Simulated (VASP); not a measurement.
# Mg3SnO4 (P-6m2) in VASP: single point with PBE

Aim: the single point of Mg3SnO4 with PBE.

All numbers are computed with VASP 6.6.1; they aren't measurements. Logs are shortened: lines on timing, memory, paths and dates and some standing lists are left out, and cuts for length are marked.

### 1 The cell of the first run

It takes space group P-6m2 (No. 187, hexagonal). Conventional cell: a = 4.760 Å, b = 4.760 Å, c = 9.063 Å, α = 90.00°, β = 90.00°, γ = 120.00°. Mg (site symmetry 3m) has 1 O at 1.77 Å within 2.3 Å. Mg (site symmetry -6m2) has 3 O at 2.75 Å and 3 Sn at 2.75 Å within 3.6 Å. Sn (site symmetry -6m2) has 5 Mg at 2.75 to 2.76 Å and 3 O at 2.75 Å within 3.6 Å. Within 1.7 Å of O (site symmetry 3m) lie 1 O at 1.27 Å. O (site symmetry -6m2) has 3 Mg at 2.75 Å and 3 Sn at 2.75 Å within 3.6 Å. Within 2.3 Å of O (site symmetry -6m2) lie 2 Mg at 1.77 Å.

The cell was generated, and may not be a known phase.

### 2 Single point, PBE

INCAR reads:

```
PREC     = Accurate       # precision mode
ENCUT    = 600            # plane-wave cutoff, eV
EDIFF    = 1E-6           # SCF threshold, eV
ISMEAR   = 0              # smearing method
SIGMA    = 0.15           # smearing width, eV
LREAL    = False          # projectors in reciprocal space
LASPH    = True           # aspherical terms in the spheres
NELM     = 120            # most SCF steps
ALGO     = Normal         # electronic algorithm
ISIF     = 2              # what is computed and relaxed
LWAVE    = False          # write WAVECAR
LCHARG   = False          # write CHGCAR
GGA      = PE             # functional
NBANDS   = 32             # bands
GGA_COMPAT= False
```

KPOINTS reads:

```
Automatic mesh
0
Gamma
  3 3 2
```

POSCAR reads:

```
Mg3SnO4
1.0
    4.7600372552      0.0000000030      0.0000000000
   -2.3800186302      4.1223131845      0.0000000000
    0.0000000000      0.0000000000      9.0634227031
Mg Sn O
3 1 4
Direct
    0.0000000000      0.0000000000      0.8050454092
    0.0000000000      0.0000000000      0.1949545908
    0.3333333333      0.6666666667      0.5000000000
    0.0000000000      0.0000000000      0.5000000000
    0.3333333333      0.6666666667      0.0699249293
    0.3333333333      0.6666666667      0.9300750707
    0.6666666667      0.3333333333      0.5000000000
    0.0000000000      0.0000000000      0.0000000000
```

Potentials or basis: VASP PAW PBE potentials, release 64 (Mg, Sn_d, O).

Started as:

```
$ cat potpaw_PBE.64/Mg/POTCAR potpaw_PBE.64/Sn_d/POTCAR potpaw_PBE.64/O/POTCAR > POTCAR
$ mpirun -np 1 vasp_std > vasp.out
```

OUTCAR:

```text
PREC = Accurate
   ENCUT = 600
   EDIFF = 1E-6
   ISMEAR = 0
   LREAL = False
   LASPH = True
   NELM = 120
   ISIF = 2
   GGA = PE

 ion  position               nearest neighbor table
   1  0.000  0.000  0.805-   8 1.77   4 2.76   2 3.53
   2  0.000  0.000  0.195-   8 1.77   4 2.76   1 3.53
   3  0.333  0.667  0.500-   7 2.75   4 2.75   7 2.75   4 2.75   4 2.75   7 2.75
   4  0.000  0.000  0.500-   3 2.75   7 2.75   7 2.75   3 2.75   7 2.75   3 2.75   1 2.76   2 2.76

   5  0.333  0.667  0.070-   6 1.27
   6  0.333  0.667  0.930-   5 1.27
   7  0.667  0.333  0.500-   3 2.75   4 2.75   3 2.75   4 2.75   4 2.75   3 2.75
   8  0.000  0.000  0.000-   1 1.77   2 1.77

  LATTYP: Found a hexagonal cell.
 ALAT       =     4.7600372552
 C/A-ratio  =     1.9040654972

  Lattice vectors:

 A1 = (   4.7600372552,   0.0000000030,   0.0000000000)
 A2 = (  -2.3800186302,   4.1223131845,   0.0000000000)
 A3 = (   0.0000000000,   0.0000000000,   9.0634227031)

Analysis of symmetry for initial positions (statically):
=====================================================================
 Subroutine PRICEL returns:
 Original cell was already a primitive cell.

 Routine SETGRP: Setting up the symmetry group for a
 hexagonal supercell.

 Subroutine GETGRP returns: Found 12 space group operations
 (whereof 12 operations were pure point group operations)
 out of a pool of 24 trial point group operations.

The static configuration has the point symmetry D_3h.

Analysis of symmetry for dynamics (positions and initial velocities):
=====================================================================
 Subroutine PRICEL returns:
 Original cell was already a primitive cell.

 Routine SETGRP: Setting up the symmetry group for a
 hexagonal supercell.

 Subroutine GETGRP returns: Found 12 space group operations
 (whereof 12 operations were pure point group operations)
 out of a pool of 24 trial point group operations.

The dynamic configuration has the point symmetry D_3h.

 Subroutine INISYM returns: Found 12 space group operations
 (whereof 12 operations are pure point group operations),
 and found     1 'primitive' translations

----------------------------------------------------------------------------------------

                                     Primitive cell

  volume of cell :     177.8458

  direct lattice vectors                    reciprocal lattice vectors
     4.760037255  0.000000003  0.000000000     0.210082389  0.121291124  0.000000000
    -2.380018630  4.122313185  0.000000000    -0.000000000  0.242582248  0.000000000
     0.000000000  0.000000000  9.063422703     0.000000000  0.000000000  0.110333594

  length of vectors
     4.760037255  4.760037255  9.063422703     0.242582248  0.242582248  0.110333594

  position of ions in fractional coordinates (direct lattice)
     0.000000000  0.000000000  0.805045409
     0.000000000  0.000000000  0.194954591
     0.333333333  0.666666667  0.500000000
     0.000000000  0.000000000  0.500000000
     0.333333333  0.666666667  0.069924929
     0.333333333  0.666666667  0.930075071
     0.666666667  0.333333333  0.500000000
     0.000000000  0.000000000  0.000000000

  ion indices of the primitive-cell ions
   primitive index   ion index
                 1           1
                 2           2
                 3           3
                 4           4
                 5           5
                 6           6
                 7           7
                 8           8

----------------------------------------------------------------------------------------

 KPOINTS: Automatic mesh

Automatic generation of k-mesh.
 Grid dimensions read from file:
 generate k-points for:    3    3    2

 Generating k-lattice:

  Cartesian coordinates                     Fractional coordinates (reciprocal lattice)
     0.070027463  0.040430375  0.000000000     0.333333333  0.000000000  0.000000000
    -0.000000000  0.080860749  0.000000000     0.000000000  0.333333333  0.000000000
     0.000000000  0.000000000  0.055166797     0.000000000  0.000000000  0.500000000

  Length of vectors
     0.080860749  0.080860749  0.055166797

  Shift w.r.t. Gamma in fractional coordinates (k-lattice)
     0.000000000  0.000000000  0.000000000

 Subroutine IBZKPT returns following result:
 ===========================================

 Found      6 irreducible k-points:

 Following reciprocal coordinates:
            Coordinates               Weight
  0.000000  0.000000  0.000000      1.000000
  0.333333 -0.000000  0.000000      6.000000
  0.333333  0.333333  0.000000      2.000000
  0.000000  0.000000  0.500000      1.000000
  0.333333 -0.000000  0.500000      6.000000
  0.333333  0.333333  0.500000      2.000000
   k-points           NKPTS =      6   k-points in BZ     NKDIM =      6   number of bands    NBANDS=     32
   number of dos      NEDOS =    301   number of ions     NIONS =      8
   total plane-waves  NPLWV = 115200
   dimension x,y,z NGX =    40 NGY =   40 NGZ =   72
   dimension x,y,z NGXF=    80 NGYF=   80 NGZF=  144
   ions per type =               3   1   4
   NGX,Y,Z   is equivalent  to a cutoff of  13.97, 13.97, 13.21 a.u.
   NGXF,Y,Z  is equivalent  to a cutoff of  27.94, 27.94, 26.41 a.u.
 SYSTEM =  unknown system
   PREC   = accura    normal or accurate (medium, high low for compatibility)
   ISTART =      0    job   : 0-new  1-cont  2-samecut
   ICHARG =      2    charge: 1-file 2-atom 10-const
   ISPIN  =      1    spin polarized calculation?
   LNONCOLLINEAR =      F non collinear calculations
   LSORBIT =      F    spin-orbit coupling
   LASPH  =      T    aspherical Exc in radial PAW
   ENCUT  =  600.0 eV  44.10 Ry    6.64 a.u.   9.51  9.51 18.10*2*pi/ulx,y,z
   NELM   =    120;   NELMIN=  2; NELMDL= -5     # of ELM steps
   EDIFF  = 0.1E-05   stopping-criterion for ELM
   LREAL  =      F    real-space projection
   EDIFFG = 0.1E-04   stopping-criterion for IOM
   NSW    =      0    number of steps for IOM
   IBRION =     -1    ionic relax: 0-MD 1-quasi-New 2-CG
   NFREE  =      0    steps in history (QN), initial steepest desc. (CG)
   ISIF   =      2    stress and relaxation
   ISYM   =      2    0-nonsym 1-usesym 2-fastsym
   POTIM  = 0.5000    time-step for ionic-motion
   TEBEG  =    0.0;   TEEND  =   0.0 temperature during run
   PSTRESS=    0.0 pullay stress
   NELECT =      44.0000    total number of electrons
   NUPDOWN=      -1.0000    fix difference up-down
   EMIN   =  10.00;   EMAX   =-10.00  energy-range for DOS
   EFERMI =   0.00;   METHOD = LEGACY
   ISMEAR =     0;   SIGMA  =   0.15  broadening in eV -4-tet -1-fermi 0-gaus
   EFERMI_NEDOS =   21; number of points for ismear=-14 and -15
   IALGO  =     38    algorithm
   IMIX   =      4    mixing-type and parameters
     AMIX     =   0.40;   BMIX     =  1.00
     AMIX_MAG =   1.60;   BMIX_MAG =  1.00
  volume/ion in A,a.u.               =      22.23       150.02
  Fermi-wavevector in a.u.,A,eV,Ry     =   1.027727  1.942123 14.370790  1.056223
  Thomas-Fermi vector in A             =   2.161687
   LORBIT       =      0    0 simple, 1 ext, 2 COOP (PROOUT), +10 PAW based schemes
   GGA     = PE    functional components
   LHFCALC =     F    Hartree Fock is set to
   AEXX    =    0.0000 exact exchange contribution
   IVDW    =     0    specifies the selected vdW correction
   LEPSILON=     F    determine dielectric tensor
   LRPA    =     F    only Hartree local field effects (RPA)
 non-spin polarized calculation
 Gauss-broadening in eV      SIGMA  =   0.15
  energy-cutoff  :      600.00
  volume of cell :      177.85
 maximum number of plane-waves:      5976
 NGX is ok and might be reduce to    40

 number of electron      44.0000010 magnetization

 Free energy of the ion-electron system (eV)
  ---------------------------------------------------
  ext. energy  EPLUGINS =         0.00000000
  ---------------------------------------------------
  free energy    TOTEN  =       -29.86637678 eV

  energy without entropy =      -29.71758114  energy(sigma->0) =      -29.79197896

 E-fermi :   0.8420     XC(G=0):  -7.7010

 val. band max:        0.7784011638   @ k =   0.0000   0.0000   0.0000
 cond. band min:       0.8512815023   @ k =   0.3333  -0.0000   0.5000
 fundamental gap:      0.0728803385
 Fermi energy:         0.8420164117

 k-point     1 :       0.0000    0.0000    0.0000
  band No.  band energies     occupation
      1     -23.8973      2.00000
      2     -20.1426      2.00000
      3     -20.1426      2.00000
      4     -20.0255      2.00000
      5     -20.0037      2.00000
      6     -20.0037      2.00000
[... 24 lines left out ...]
     31       7.3789      0.00000
     32       8.0146      0.00000

 k-point     2 :       0.3333   -0.0000    0.0000
  band No.  band energies     occupation
      1     -23.8938      2.00000
      2     -20.1480      2.00000
      3     -20.1387      2.00000
      4     -20.0190      2.00000
      5     -20.0050      2.00000
      6     -20.0041      2.00000
[... 24 lines left out ...]
     31       7.5534      0.00000
     32       7.8365      0.00000

 k-point     3 :       0.3333    0.3333    0.0000
  band No.  band energies     occupation
      1     -23.8922      2.00000
      2     -20.1475      2.00000
      3     -20.1399      2.00000
      4     -20.0159      2.00000
      5     -20.0050      2.00000
      6     -20.0049      2.00000
[... 24 lines left out ...]
     31       7.5289      0.00000
     32       8.2195      0.00000

 k-point     4 :       0.0000    0.0000    0.5000
  band No.  band energies     occupation
      1     -23.8974      2.00000
      2     -20.1426      2.00000
      3     -20.1426      2.00000
      4     -20.0255      2.00000
      5     -20.0038      2.00000
      6     -20.0038      2.00000
[... 24 lines left out ...]
     31       7.9001      0.00000
     32       7.9001      0.00000

 k-point     5 :       0.3333   -0.0000    0.5000
  band No.  band energies     occupation
      1     -23.8939      2.00000
      2     -20.1480      2.00000
      3     -20.1387      2.00000
      4     -20.0189      2.00000
      5     -20.0050      2.00000
      6     -20.0041      2.00000
[... 24 lines left out ...]
     31       7.3033      0.00000
     32       7.7835      0.00000

 k-point     6 :       0.3333    0.3333    0.5000
  band No.  band energies     occupation
      1     -23.8921      2.00000
      2     -20.1475      2.00000
      3     -20.1399      2.00000
      4     -20.0159      2.00000
      5     -20.0050      2.00000
      6     -20.0049      2.00000
[... 24 lines left out ...]
     31       7.2482      0.00000
     32       8.3565      0.00000

------------------------ aborting loop because EDIFF is reached ----------------------------------------

  FORCE on cell =-STRESS in cart. coord.  units (eV):
  Direction    XX          YY          ZZ          XY          YZ          ZX
  --------------------------------------------------------------------------------------
  -------------------------------------------------------------------------------------
  Total       -0.1496040     -0.1496040      0.7290676      0.0000000      0.0000000      0.0000000
  in kB       -1.3477531     -1.3477531      6.5680248      0.0000000      0.0000000      0.0000000
  external PRESSURE =       1.2908396 kB  Pullay stress =       0.0000000 kB

 VOLUME and BASIS-vectors are now :
 -----------------------------------------------------------------------------
  energy-cutoff  :      600.00
  volume of cell :      177.85
      direct lattice vectors                 reciprocal lattice vectors
     4.760037255  0.000000003  0.000000000     0.210082389  0.121291124  0.000000000
    -2.380018630  4.122313185  0.000000000    -0.000000000  0.242582248  0.000000000
     0.000000000  0.000000000  9.063422703     0.000000000  0.000000000  0.110333594

 POSITION                                       TOTAL-FORCE (eV/Angst)
 -----------------------------------------------------------------------------------
      0.00000      0.00000      7.29647         0.000000     -0.000000      0.003427
      0.00000      0.00000      1.76696         0.000000     -0.000000     -0.003427
     -0.00000      2.74821      4.53171         0.000000     -0.000000      0.000000
      0.00000      0.00000      4.53171         0.000000     -0.000000      0.000000
     -0.00000      2.74821      0.63376        -0.000000      0.000000      0.637654
     -0.00000      2.74821      8.42966        -0.000000      0.000000     -0.637654
      2.38002      1.37410      4.53171         0.000000     -0.000000      0.000000
      0.00000      0.00000      0.00000        -0.000000     -0.000000      0.000000
 -----------------------------------------------------------------------------------
    total drift:                               -0.000000      0.000000     -0.000000

  FREE ENERGIE OF THE ION-ELECTRON SYSTEM (eV)
  ---------------------------------------------------
  free  energy   TOTEN  =       -29.8663767819 eV

  energy  without entropy=      -29.7175811443  energy(sigma->0) =      -29.79197896
```

It took 74 s on 1 thread of Intel Xeon (Emerald Rapids), shared host; peak memory 0.34 GiB.

What came out:

* Free energy: -29.8664 eV
* Pressure: 0.1 GPa
* Largest force: 0.638 eV/Å
* Band gap on the k mesh: zero (bands 22 and 23 overlap by 0.07 eV)

Forces in eV/Å, atoms in the order of the input:
```
Mg   0.000  0.000  0.003
Mg   0.000  0.000 -0.003
Mg   0.000  0.000  0.000
Sn   0.000  0.000  0.000
O    0.000  0.000  0.638
O    0.000  0.000 -0.638
O    0.000  0.000  0.000
O    0.000  0.000  0.000
```

Caveat: the k points lie up to 0.51 Å⁻¹ apart; semilocal functionals underestimate gaps, and a narrow one can read as zero; spin-orbit coupling is left out, which moves the levels of the heavy elements.

The gap in the log of VASP goes by the Fermi energy; the results here count the filled bands.